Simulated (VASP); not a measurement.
# Ca (I4_1/amd) in VASP: a series of runs

The runs below take Ca through single point, with PBE.

Program: VASP 6.6.1. These are calculated values, not measurements. Logs are shortened: lines on timing, memory, paths and dates and some standing lists are left out, and cuts for length are marked.

### 1 The cell of the first run

Symmetry: I4_1/amd, No. 141, tetragonal system. Conventional cell: a = 7.292 Å, b = 7.292 Å, c = 10.256 Å, α = 90.00°, β = 90.00°, γ = 90.00°. Within 5.6 Å of Ca (site symmetry -4m2) lie 16 Ca at 4.26 to 4.46 Å. Ca (site symmetry 2/m) has 12 Ca at 3.64 to 4.27 Å within 4.8 Å.

### 2 Single point, PBE (45.45 Å³/atom)

Input file INCAR:

```
PREC = Accurate
ENCUT = 520
EDIFF = 1E-7
ISMEAR = 0
SIGMA = 0.1
LREAL = False
LASPH = True
NELM = 60
ALGO = Fast
ISIF = 2
LWAVE = False
LCHARG = True
GGA = PE
LELF = True
LVHAR = True
NBANDS = 39
```

Input file KPOINTS:

```
regular mesh
0
Gamma
  8 8 8
```

Input file POSCAR:

```
Ca
1.0
   -3.6461607026      3.6461607026      5.1282043329
    3.6461607026     -3.6461607026      5.1282043329
    3.6461607026      3.6461607026     -5.1282043329
Ca
6
Direct
    0.0000000000      0.0000000000      0.0000000000
    0.7500000000      0.2500000000      0.5000000000
    0.3750000000      0.6250000000      0.7500000000
    0.3750000000      0.1250000000      0.7500000000
    0.3750000000      0.6250000000      0.2500000000
    0.8750000000      0.6250000000      0.2500000000
```

Potentials or basis: VASP PAW PBE potentials, release 64 (Ca_sv).

Started as:

```sh
cat potpaw_PBE.64/Ca_sv/POTCAR > POTCAR
mpirun -np 1 vasp_std > vasp.out
```

OUTCAR:

```text
PREC = Accurate
   ENCUT = 520
   EDIFF = 1E-7
   ISMEAR = 0
   LREAL = False
   LASPH = True
   NELM = 60
   ISIF = 2
   GGA = PE

 ion  position               nearest neighbor table
   1  0.000  0.000  0.000-
   2  0.750  0.250  0.500-
   3  0.375  0.625  0.750-
   4  0.375  0.125  0.750-
   5  0.375  0.625  0.250-
   6  0.875  0.625  0.250-

  LATTYP: Found a body centered tetragonal cell.
 ALAT       =     7.2923214052
 C/A-ratio  =     1.4064668980

  Lattice vectors:

 A1 = (  -3.6461607026,   3.6461607026,   5.1282043329)
 A2 = (   3.6461607026,  -3.6461607026,   5.1282043329)
 A3 = (   3.6461607026,   3.6461607026,  -5.1282043329)

Analysis of symmetry for initial positions (statically):
=====================================================================
 Subroutine PRICEL returns:
 Original cell was already a primitive cell.

 Routine SETGRP: Setting up the symmetry group for a
 body centered tetragonal supercell.

 Subroutine GETGRP returns: Found 16 space group operations
 (whereof  8 operations were pure point group operations)
 out of a pool of 16 trial point group operations.

The static configuration has the point symmetry D_2d.
 The point group associated with its full space group is D_4h.

Analysis of symmetry for dynamics (positions and initial velocities):
=====================================================================
 Subroutine PRICEL returns:
 Original cell was already a primitive cell.

 Routine SETGRP: Setting up the symmetry group for a
 body centered tetragonal supercell.

 Subroutine GETGRP returns: Found 16 space group operations
 (whereof  8 operations were pure point group operations)
 out of a pool of 16 trial point group operations.

The dynamic configuration has the point symmetry D_2d.
 The point group associated with its full space group is D_4h.

 Subroutine INISYM returns: Found 16 space group operations
 (whereof  8 operations are pure point group operations),
 and found     1 'primitive' translations

----------------------------------------------------------------------------------------

                                     Primitive cell

  volume of cell :     272.7074

  direct lattice vectors                    reciprocal lattice vectors
    -3.646160703  3.646160703  5.128204333     0.000000000  0.137130544  0.097500015
     3.646160703 -3.646160703  5.128204333     0.137130544  0.000000000  0.097500015
     3.646160703  3.646160703 -5.128204333     0.137130544  0.137130544  0.000000000

  length of vectors
     7.272376188  7.272376188  7.272376188     0.168258845  0.168258845  0.193931875

  position of ions in fractional coordinates (direct lattice)
     0.000000000  0.000000000  0.000000000
     0.750000000  0.250000000  0.500000000
     0.375000000  0.625000000  0.750000000
     0.375000000  0.125000000  0.750000000
     0.375000000  0.625000000  0.250000000
     0.875000000  0.625000000  0.250000000

  ion indices of the primitive-cell ions
   primitive index   ion index
                 1           1
                 2           2
                 3           3
                 4           4
                 5           5
                 6           6

----------------------------------------------------------------------------------------

 KPOINTS: regular mesh

Automatic generation of k-mesh.
 Grid dimensions read from file:
 generate k-points for:    8    8    8

 Generating k-lattice:

  Cartesian coordinates                     Fractional coordinates (reciprocal lattice)
     0.000000000  0.017141318  0.012187502     0.125000000 -0.000000000  0.000000000
     0.017141318  0.000000000  0.012187502    -0.000000000  0.125000000  0.000000000
     0.017141318  0.017141318  0.000000000     0.000000000  0.000000000  0.125000000

  Length of vectors
     0.021032356  0.021032356  0.024241484

  Shift w.r.t. Gamma in fractional coordinates (k-lattice)
     0.000000000  0.000000000  0.000000000

 Subroutine IBZKPT returns following result:
 ===========================================

 Found     59 irreducible k-points:

 Following reciprocal coordinates:
            Coordinates               Weight
  0.000000  0.000000  0.000000      1.000000
  0.125000  0.000000 -0.000000      8.000000
  0.250000  0.000000 -0.000000      8.000000
  0.375000  0.000000  0.000000      8.000000
  0.500000  0.000000 -0.000000      4.000000
  0.125000  0.125000 -0.000000      8.000000
[... 16 lines left out ...]
  0.250000  0.125000  0.125000     16.000000
  0.375000  0.125000  0.125000      8.000000
 [... further k-points ...]
   k-points           NKPTS =     59   k-points in BZ     NKDIM =     59   number of bands    NBANDS=     39
   number of dos      NEDOS =    301   number of ions     NIONS =      6
   total plane-waves  NPLWV = 157464
   dimension x,y,z NGX =    54 NGY =   54 NGZ =   54
   dimension x,y,z NGXF=   108 NGYF=  108 NGZF=  108
   ions per type =               6
   NGX,Y,Z   is equivalent  to a cutoff of  12.34, 12.34, 12.34 a.u.
   NGXF,Y,Z  is equivalent  to a cutoff of  24.69, 24.69, 24.69 a.u.
 SYSTEM =  unknown system
   PREC   = accura    normal or accurate (medium, high low for compatibility)
   ISTART =      0    job   : 0-new  1-cont  2-samecut
   ICHARG =      2    charge: 1-file 2-atom 10-const
   ISPIN  =      1    spin polarized calculation?
   LNONCOLLINEAR =      F non collinear calculations
   LSORBIT =      F    spin-orbit coupling
   LASPH  =      T    aspherical Exc in radial PAW
   ENCUT  =  520.0 eV  38.22 Ry    6.18 a.u.  13.52 13.52 13.52*2*pi/ulx,y,z
   NELM   =     60;   NELMIN=  2; NELMDL= -5     # of ELM steps
   EDIFF  = 0.1E-06   stopping-criterion for ELM
   LREAL  =      F    real-space projection
   EDIFFG = 0.1E-05   stopping-criterion for IOM
   NSW    =      0    number of steps for IOM
   IBRION =     -1    ionic relax: 0-MD 1-quasi-New 2-CG
   NFREE  =      0    steps in history (QN), initial steepest desc. (CG)
   ISIF   =      2    stress and relaxation
   ISYM   =      2    0-nonsym 1-usesym 2-fastsym
   POTIM  = 0.5000    time-step for ionic-motion
   TEBEG  =    0.0;   TEEND  =   0.0 temperature during run
   PSTRESS=    0.0 pullay stress
   NELECT =      60.0000    total number of electrons
   NUPDOWN=      -1.0000    fix difference up-down
   EMIN   =  10.00;   EMAX   =-10.00  energy-range for DOS
   EFERMI =   0.00;   METHOD = LEGACY
   ISMEAR =     0;   SIGMA  =   0.10  broadening in eV -4-tet -1-fermi 0-gaus
   EFERMI_NEDOS =   21; number of points for ismear=-14 and -15
   IALGO  =     68    algorithm
   IMIX   =      4    mixing-type and parameters
     AMIX     =   0.40;   BMIX     =  1.00
     AMIX_MAG =   1.60;   BMIX_MAG =  1.00
  volume/ion in A,a.u.               =      45.45       306.72
  Fermi-wavevector in a.u.,A,eV,Ry     =   0.988309  1.867634 13.289566  0.976756
  Thomas-Fermi vector in A             =   2.119827
   LORBIT       =      0    0 simple, 1 ext, 2 COOP (PROOUT), +10 PAW based schemes
   GGA     = PE    functional components
   LHFCALC =     F    Hartree Fock is set to
   AEXX    =    0.0000 exact exchange contribution
   IVDW    =     0    specifies the selected vdW correction
   LEPSILON=     F    determine dielectric tensor
   LRPA    =     F    only Hartree local field effects (RPA)
 non-spin polarized calculation
 RMM-DIIS sequential band-by-band and
 Gauss-broadening in eV      SIGMA  =   0.10
  energy-cutoff  :      520.00
  volume of cell :      272.71
 maximum number of plane-waves:      7407
   NGX = 27   NGY = 27   NGZ = 27

 number of electron      60.0000001 magnetization

 Free energy of the ion-electron system (eV)
  ---------------------------------------------------
  ext. energy  EPLUGINS =         0.00000000
  ---------------------------------------------------
  free energy    TOTEN  =       -11.05883673 eV

  energy without entropy =      -11.01661323  energy(sigma->0) =      -11.03772498

 E-fermi :   1.7332     XC(G=0):  -7.4857

 val. band max:        1.7267321611   @ k =   0.2500   0.1250   0.0000
 cond. band min:       1.7338408462   @ k =   0.2500   0.0000  -0.0000
 fundamental gap:      0.0071086851
 Fermi energy:         1.7331536977

 k-point     1 :       0.0000    0.0000    0.0000
  band No.  band energies     occupation
      1     -40.7740      2.00000
      2     -40.7728      2.00000
      3     -40.3220      2.00000
      4     -40.2989      2.00000
      5     -40.2989      2.00000
      6     -40.2985      2.00000
[... 31 lines left out ...]
     38       2.4032      0.00000
     39       3.1359      0.00000

 k-point     2 :       0.1250    0.0000   -0.0000
  band No.  band energies     occupation
      1     -40.7740      2.00000
      2     -40.7728      2.00000
      3     -40.3213      2.00000
      4     -40.2994      2.00000
      5     -40.2989      2.00000
      6     -40.2986      2.00000
[... 31 lines left out ...]
     38       2.5073      0.00000
     39       3.1394      0.00000

 k-point     3 :       0.2500    0.0000   -0.0000
  band No.  band energies     occupation
      1     -40.7739      2.00000
      2     -40.7729      2.00000
      3     -40.3196      2.00000
      4     -40.3012      2.00000
      5     -40.2989      2.00000
      6     -40.2986      2.00000
[... 31 lines left out ...]
     38       2.7053      0.00000
     39       3.1252      0.00000

 k-point     4 :       0.3750    0.0000    0.0000
  band No.  band energies     occupation
      1     -40.7738      2.00000
      2     -40.7730      2.00000
      3     -40.3173      2.00000
      4     -40.3034      2.00000
      5     -40.2989      2.00000
      6     -40.2986      2.00000
[... 31 lines left out ...]
     38       2.9006      0.00000
     39       3.1218      0.00000
[... 754 lines left out ...]
     38       2.9363      0.00000
     39       3.0071      0.00000

 k-point    23 :       0.2500    0.1250    0.1250
  band No.  band energies     occupation
      1     -40.7737      2.00000
      2     -40.7731      2.00000
      3     -40.3158      2.00000
      4     -40.3051      2.00000
      5     -40.2988      2.00000
      6     -40.2986      2.00000
[... 31 lines left out ...]
     38       2.9250      0.00000
     39       3.0295      0.00000

 k-point    24 :       0.3750    0.1250    0.1250
  band No.  band energies     occupation
      1     -40.7736      2.00000
      2     -40.7732      2.00000
      3     -40.3145      2.00000
      4     -40.3063      2.00000
      5     -40.2988      2.00000
      6     -40.2986      2.00000
[... 31 lines left out ...]
     38       3.0194      0.00000
     39       3.0362      0.00000

 [... further k-points ...]

------------------------ aborting loop because EDIFF is reached ----------------------------------------

  FORCE on cell =-STRESS in cart. coord.  units (eV):
  Direction    XX          YY          ZZ          XY          YZ          ZX
  --------------------------------------------------------------------------------------
  -------------------------------------------------------------------------------------
  Total       -0.7670687     -0.7670687     -0.6726533      0.0000000     -0.0000000      0.0000000
  in kB       -4.5065887     -4.5065887     -3.9518910      0.0000000     -0.0000000      0.0000000
  external PRESSURE =      -4.3216895 kB  Pullay stress =       0.0000000 kB

 VOLUME and BASIS-vectors are now :
 -----------------------------------------------------------------------------
  energy-cutoff  :      520.00
  volume of cell :      272.71
      direct lattice vectors                 reciprocal lattice vectors
    -3.646160703  3.646160703  5.128204333     0.000000000  0.137130544  0.097500015
     3.646160703 -3.646160703  5.128204333     0.137130544  0.000000000  0.097500015
     3.646160703  3.646160703 -5.128204333     0.137130544  0.137130544  0.000000000

 POSITION                                       TOTAL-FORCE (eV/Angst)
 -----------------------------------------------------------------------------------
      0.00000      0.00000      0.00000        -0.000000      0.000000      0.000000
     -0.00000      3.64616      2.56410        -0.000000      0.000000      0.000000
      3.64616      1.82308      1.28205         0.000000     -0.000000     -0.000000
      1.82308      3.64616     -1.28205         0.000000     -0.000000     -0.000000
      1.82308     -0.00000      3.84615         0.000000     -0.000000     -0.000000
      0.00000      1.82308      6.41026         0.000000     -0.000000     -0.000000
 -----------------------------------------------------------------------------------
    total drift:                                0.000000     -0.000000      0.000000

  FREE ENERGIE OF THE ION-ELECTRON SYSTEM (eV)
  ---------------------------------------------------
  free  energy   TOTEN  =       -11.0588367333 eV

  energy  without entropy=      -11.0166132326  energy(sigma->0) =      -11.03772498
```

It took 18 min on 1 thread of Intel Xeon 6975P-C (Granite Rapids), shared host; peak memory 0.67 GiB.

What came out:

* Free energy: -11.0588 eV
* Pressure: -0.4 GPa
* Band gap on the k mesh: zero (bands 30 and 31 overlap by 0.22 eV)

(Part 1 of 2 ends here.)
